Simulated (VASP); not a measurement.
Crystal: In4Cl.

```
In Cl
1.0
     5.31595    0.00000    0.00000
     0.00000    5.31595    0.00000
     0.00000    0.00000    5.31595
In Cl
4 1
Direct
  0.50000 0.00000 0.00000
  0.00000 0.50000 0.00000
  0.00000 0.00000 0.50000
  0.00000 0.00000 0.00000
  0.50000 0.50000 0.50000
```

The cell was generated, and may not be a known phase.

```yaml
Program: VASP 6.6.1
Task: relaxation of cell and atoms
Functional: PBE
Potentials_or_basis: VASP PAW PBE potentials, release 64 (In_d, Cl)
Cutoff: 500 eV
k_mesh: 3 × 3 × 3
Occupations: gaussian, width 0.2 eV
Spin: no spin polarisation
```

At the start: pressure 7.3 GPa; volume 30.05 Å³/atom.

**Question.** Where does the relaxation end?

**Answer.** Over 3 steps the energy falls by 133.4 meV/atom and the volume is 37.27 Å³/atom (+24.0 %); space group Pm-3m (No. 221, to 0.1 Å) before and after.

Step by step:
| step | energy change (eV) | largest force (eV/Å) | pressure (GPa) | volume (Å³) |
| --- | --- | --- | --- | --- |
| 1 | 0.0000 | 0.0000 | 7.34 | 150.23 |
| 2 | -0.6627 | 0.0000 | 0.43 | 182.18 |
| 3 | -0.6671 | 0.0000 | -0.08 | 186.35 |

Final structure:
```
CELL_PARAMETERS angstrom
5.71180 0.00000 0.00000
0.00000 5.71180 0.00000
0.00000 0.00000 5.71180
ATOMIC_POSITIONS crystal
In 0.50000 0.00000 0.00000
In 0.00000 0.50000 0.00000
In 0.00000 0.00000 0.50000
In 0.00000 0.00000 0.00000
Cl 0.50000 0.50000 0.50000
```

Caveat: the k points lie up to 0.37 Å⁻¹ apart in the final cell, too coarse for converged energies and pressures of a metal; the volume moved by over 15 % at a fixed basis, so the end points are rough.

The PBE cell relaxation behind this (5 atoms in its input) needed 96 s (wall time) on one MPI rank of Intel Xeon 8481C. Launch command: `mpirun -np 1 vasp_std > vasp.out`. The host was shared with other jobs.
